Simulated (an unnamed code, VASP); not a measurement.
**Cu12H: VASP beside the unnamed code**

File INCAR:

```
SYSTEM = Cu12H
PREC = Accurate ; ENCUT = 520
EDIFF = 1E-6 ; ISMEAR = 0
SIGMA = 0.1 ; LREAL = .FALSE.
LASPH = .TRUE. ; NELM = 100
ALGO = Normal ; ISIF = 2
LWAVE = .FALSE. ; LCHARG = .FALSE.
LDIPOL = .TRUE. ; IDIPOL = 3
DIPOL = 0.5 0.5 0.295 ; GGA = PE
IVDW = 12 ; NBANDS = 78
```

The input KPOINTS:

```
Automatic mesh
0
G
  5 5 1
  0 0 0
```

File POSCAR:

```
Cu12H
1.0
    5.0378287988      0.0000000000      0.0000000000
    0.0000000000      5.0378287988      0.0000000000
    0.0000000000      0.0000000000     20.6622829064
Cu H
12 1
Direct
    0.2500000000      0.2500000000      0.1935894508
    0.2500000000      0.7500000000      0.1935894508
    0.7500000000      0.2500000000      0.1935894508
    0.7500000000      0.7500000000      0.1935894508
    0.0000000000      0.0000000000      0.2797919997
    0.0000000000      0.5000000000      0.2797919997
    0.5000000000      0.0000000000      0.2797919997
    0.5000000000      0.5000000000      0.2797919997
    0.2500000000      0.2500000000      0.3659945486
    0.2500000000      0.7500000000      0.3659945486
    0.7500000000      0.2500000000      0.3659945486
    0.7500000000      0.7500000000      0.3659945486
    0.2500000000      0.5000000000      0.4724687466
```

Input for the unnamed code:

```yaml
crystal:
  lattice:
    - [5.0378287988, 0.0, 0.0]
    - [0.0, 5.0378287988, 0.0]
    - [0.0, 0.0, 20.6622829064]
  atoms:
    - { symbol: Cu, position: [0.25, 0.25, 0.1935894508] }
    - { symbol: Cu, position: [0.25, 0.75, 0.1935894508] }
    - { symbol: Cu, position: [0.75, 0.25, 0.1935894508] }
    - { symbol: Cu, position: [0.75, 0.75, 0.1935894508] }
    - { symbol: Cu, position: [0.0, 0.0, 0.2797919997] }
    - { symbol: Cu, position: [0.0, 0.5, 0.2797919997] }
    - { symbol: Cu, position: [0.5, 0.0, 0.2797919997] }
    - { symbol: Cu, position: [0.5, 0.5, 0.2797919997] }
    - { symbol: Cu, position: [0.25, 0.25, 0.3659945486] }
    - { symbol: Cu, position: [0.25, 0.75, 0.3659945486] }
    - { symbol: Cu, position: [0.75, 0.25, 0.3659945486] }
    - { symbol: Cu, position: [0.75, 0.75, 0.3659945486] }
    - { symbol: H, position: [0.25, 0.5, 0.4724687466] }
basis:
  ecutwfc: 420
kpoints:
  mp_grid: { grid: [5, 5, 1] }
hamiltonian:
  xc: pbe
  pseudopotentials: { kind: paw, paw: { folder: soft_1 } }
  dispersion: d3bj
scf:
  occupations: { method: gaussian, width: 0.1 }
output:
  forces: true
  eigenvalues: true
efield:
  axis: 3
  dipole_correction: true
  ramp_width: 0.04
```

Alike in both runs: task single point; functional PBE; dispersion D3(BJ); k mesh 5 × 5 × 1; occupations gaussian, width 0.1 eV; no spin polarisation.

```csv
,VASP,unnamed code
version,VASP 6.6.1,unnamed code
potentials or method,"VASP PAW PBE potentials, release 64 (Cu, H)","scalar-relativistic, plane waves, PAW"
plane-wave cutoff (eV),520,420
valence electrons in the cell,133,229
```

The unnamed code gave:

```
gap on the k mesh at the Fermi level (eV) : none
rms of the force components (eV/Å)        : 0.347
```

Question: Which values does VASP return?

Answer: gap on the k mesh at the Fermi level (eV): none; rms of the force components (eV/Å): 0.350.

Atom by atom the forces differ by 0.015 eV/Å (rms over components). A gap of «none» marks a metal or a gap that the smearing closes. VASP's potentials hold 133 valence electrons a cell and the unnamed code's 229, so a difference there can come from the potentials and not from the codes.

Run times:

|  | VASP | unnamed code |
| --- | --- | --- |
| wall time | not given | 33 s |
| run on | 1 core | 4 threads |
| processor | Intel Xeon Platinum 8488C (Sapphire Rapids) | Arm Neoverse V1 |
| launch command | `mpirun -np 1 vasp_std > vasp.out` | `dft run input.yaml --threads 4 --pin off --max-ram 12288MiB --backend cpu --events-out ev --progress --plain --runs-dir out` |

Each run was timed once on a shared host, so it is rough. A run may also have computed things that aren't shown. The unnamed code was a development build. These times show the scale of the cost.
